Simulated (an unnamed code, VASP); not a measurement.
## One calculation of TaRu2, two programs

```xyz
3
Lattice="3.8460 0.0000 0.0000 -1.9230 3.3307 0.0000 0.0000 0.0000 3.5606" Properties=species:S:1:pos:R:3 pbc="T T T"
Ta    0.0000    0.0000    1.7803
Ru    0.0000    2.2205    1.7803
Ru    1.9230    1.1102    1.7803
```

Alike in both runs: task relaxation of cell and atoms; functional PBE; k mesh 6 × 6 × 6; occupations gaussian, width 0.1 eV; no spin polarisation.

|  | VASP | unnamed code |
| --- | --- | --- |
| version | VASP 6.6.1 | unnamed code |
| potentials or method | VASP PAW PBE potentials, release 64 (Ta_pv, Ru_pv) | scalar-relativistic, plane waves, PAW |
| plane-wave cutoff (eV) | 600 | 420 |
| valence electrons in the cell | 39 | 45 |

VASP gave:

| Item | Value |
| --- | --- |
| gap on the k mesh at the Fermi level, each at its own relaxed structure (eV) | none |
| relaxed volume (Å³/atom) | 16.64 |
| relaxed length of the cell vector where the two differ most in proportion (Å) | 4.633 |

Question: What did the unnamed code give for the same quantities?

Answer: gap on the k mesh at the Fermi level, each at its own relaxed structure (eV): none; relaxed volume (Å³/atom): 16.63; relaxed length of the cell vector where the two differ most in proportion (Å): 4.632.

A gap of «none» marks a metal or a gap that the smearing closes. VASP's potentials hold 39 valence electrons a cell and the unnamed code's 45, so a difference there can come from the potentials and not from the codes.

Spin-orbit coupling is off throughout. Noted on VASP's run: too few bands were computed for a metal, which touches its energy and stress.

Time and hardware:

- unnamed code: 63 s of wall time on 1 thread of an Intel Xeon at 2.5 GHz (Skylake/Cascade Lake), started by `dft run input.yaml --threads 1 --pin off --max-ram 2560MiB --backend cpu --events-out ev --progress --plain --runs-dir out`.

Each time is that of a single run on a shared host, so it is rough. The unnamed code's time covers its whole relaxation, of 13 steps. The unnamed code was a development build. These times show the scale of the cost.
